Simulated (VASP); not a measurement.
Write the native input for VASP 6.6.1 that does the following.

| Item | Value |
| --- | --- |
| Task | relaxation of cell and atoms |
| Functional | LDA |
| Potentials or basis | VASP PAW LDA potentials, release 64 (Ti_sv, C) |
| Cutoff | 600 eV |
| k mesh | 8 × 8 × 2 |
| Occupations | fermi-dirac, width 0.3 eV |
| Spin | no spin polarisation |
| Target pressure | 10 GPa |
| Dipole correction | no |
| Further INCAR settings | ALGO = Normal; EDIFF = 1e-06; IBRION = 2; EDIFFG = -0.01; NSW = 100; ISIF = 3 |

The structure of Ti3C2 lies in POSCAR:

```
Ti3C2
1.0
    3.0666050000      0.0000000000      0.0000000000
   -1.5333020000      2.6557580000      0.0000000000
    0.0000000000      0.0000000000     15.1171500000
Ti C
6 4
Direct
    0.3333333333      0.6666666667      0.8438780000
    0.6666666667      0.3333333333      0.3438780000
    0.6666666667      0.3333333333      0.1561220000
    0.3333333333      0.6666666667      0.6561220000
    0.0000000000      0.0000000000      0.0000000000
    0.0000000000      0.0000000000      0.5000000000
    0.6666666667      0.3333333333      0.9141040000
    0.3333333333      0.6666666667      0.4141040000
    0.6666666667      0.3333333333      0.5858960000
    0.3333333333      0.6666666667      0.0858960000
```

These files were run (other wordings do the same):

INCAR

```
SYSTEM = Ti3C2
  ALGO = Normal
  EDIFF = 1E-6
  EDIFFG = -0.01
  ENCUT = 600
  GGA = CA
  IBRION = 2
  ISIF = 3
  ISMEAR = -1
  LASPH = .TRUE.
  LCHARG = .FALSE.
  LREAL = .FALSE.
  LWAVE = .FALSE.
  NELM = 100
  NSW = 100
  PREC = Accurate
  PSTRESS = 100.0
  SIGMA = 0.3
```

KPOINTS

```
k-points
0
G
  8 8 2
  0 0 0
```

Potentials or basis: VASP PAW LDA potentials, release 64 (Ti_sv, C).

Run with:

```bash
$ cat potpaw_LDA.64/Ti_sv/POTCAR potpaw_LDA.64/C/POTCAR > POTCAR
$ mpirun -np 1 vasp_std > vasp.out
```

It gave:

* Relaxed volume: 11.12 Å³/atom
* Relaxed cell: a = 2.975 Å, b = 2.975 Å, c = 14.510 Å, α = 90.00°, β = 90.00°, γ = 120.00°
* Space group after relaxing (to 0.1 Å): P6_3/mmc (No. 194)
* Energy change on relaxing (the run minimises the enthalpy): +7.7 meV/atom
* Ionic steps: 10
* Pressure after relaxing: 9.9 GPa
* Band gap on the k mesh: zero (bands 44 and 45 overlap by 0.42 eV)

Caveat: the cell is relaxed towards a set pressure, so the run minimises the enthalpy, not the energy; so wide a smearing shifts energies and pressures.

Run time: 37 min on 1 thread of AMD EPYC 7R43 64-Core Processor (Zen 3) (shared host), peak memory 0.25 GiB.
